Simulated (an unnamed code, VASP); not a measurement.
## TaN in VASP and in the unnamed code

INCAR

```
SYSTEM = TaN
PREC = Accurate ; ENCUT = 700
EDIFF = 1E-6 ; ISMEAR = 0
SIGMA = 0.15 ; LREAL = .FALSE.
LASPH = .TRUE. ; NELM = 120
ALGO = Normal ; ISIF = 2
LWAVE = .FALSE. ; LCHARG = .FALSE.
GGA = PS ; NBANDS = 16
GGA_COMPAT = .FALSE.
```

Contents of KPOINTS:

```
Automatic mesh
0
G
  20 20 20
  0 0 0
```

Contents of POSCAR:

```
TaN
1.0
    0.1773900012      2.2400644333      2.2400644333
    2.2400644333      0.1773900012      2.2400644333
    2.2400644333      2.2400644333      0.1773900012
Ta N
1 1
Direct
    0.5000000000      0.5000000000      0.5000000000
    0.0000000000      0.0000000000      0.0000000000
```

Input for the unnamed code:

```yaml
crystal:
  lattice:
    - [0.1773900012, 2.2400644333, 2.2400644333]
    - [2.2400644333, 0.1773900012, 2.2400644333]
    - [2.2400644333, 2.2400644333, 0.1773900012]
  atoms:
    - { symbol: Ta, position: [0.5, 0.5, 0.5] }
    - { symbol: "N", position: [0.0, 0.0, 0.0] }
basis:
  ecutwfc: 520.0
kpoints:
  mp_grid: { grid: [20, 20, 20] }
hamiltonian:
  xc: pbesol
  pseudopotentials: { kind: paw, paw: { folder: soft_1 } }
scf:
  occupations: { method: gaussian, width: 0.15 }
output:
  forces: true
  stress: true
  eigenvalues: true
```

Alike in both runs: task single point; functional PBEsol; k mesh 20 × 20 × 20; occupations gaussian, width 0.15 eV; no spin polarisation.

|  | VASP | unnamed code |
| --- | --- | --- |
| version | VASP 6.6.1 | unnamed code |
| potentials or method | VASP PAW PBE potentials, release 64 (Ta_sv_GW, N) | scalar-relativistic, plane waves, PAW |
| plane-wave cutoff (eV) | 700 | 520 |
| valence electrons in the cell | 18 | 18 |

```csv
,VASP,unnamed code,unnamed code less VASP
gap on the k mesh at the Fermi level (eV),none,none,-
pressure (GPa),23.2,22.8,-0.46
"traceless stress, the component that is largest in VASP (GPa)",-5.39,-5.47,-0.081
```

VASP's potentials were made for PBE, not for PBEsol, and the unnamed code warns of the same on its side. A gap of «none» marks a metal or a gap that the smearing closes. The functional is the same, so the differences come from potentials, cutoffs and numerics.

Neither program's run includes spin-orbit coupling.

Run times:

|  | VASP | unnamed code |
| --- | --- | --- |
| wall time | not given | 5.7 s |
| run on | 1 core | 1 thread |
| processor | Intel Xeon Platinum 8488C (Sapphire Rapids) | AMD EPYC 9R45 (Zen 5) |
| launch command | `mpirun -np 1 vasp_std > vasp.out` | `dft run input.yaml --threads 1 --pin off --max-ram 2048MiB --backend cpu --events-out ev --progress --plain --runs-dir out` |

Each run was timed once on a host shared with other jobs, which can slow it. A time includes anything else that the run computed. The unnamed code was a development build.
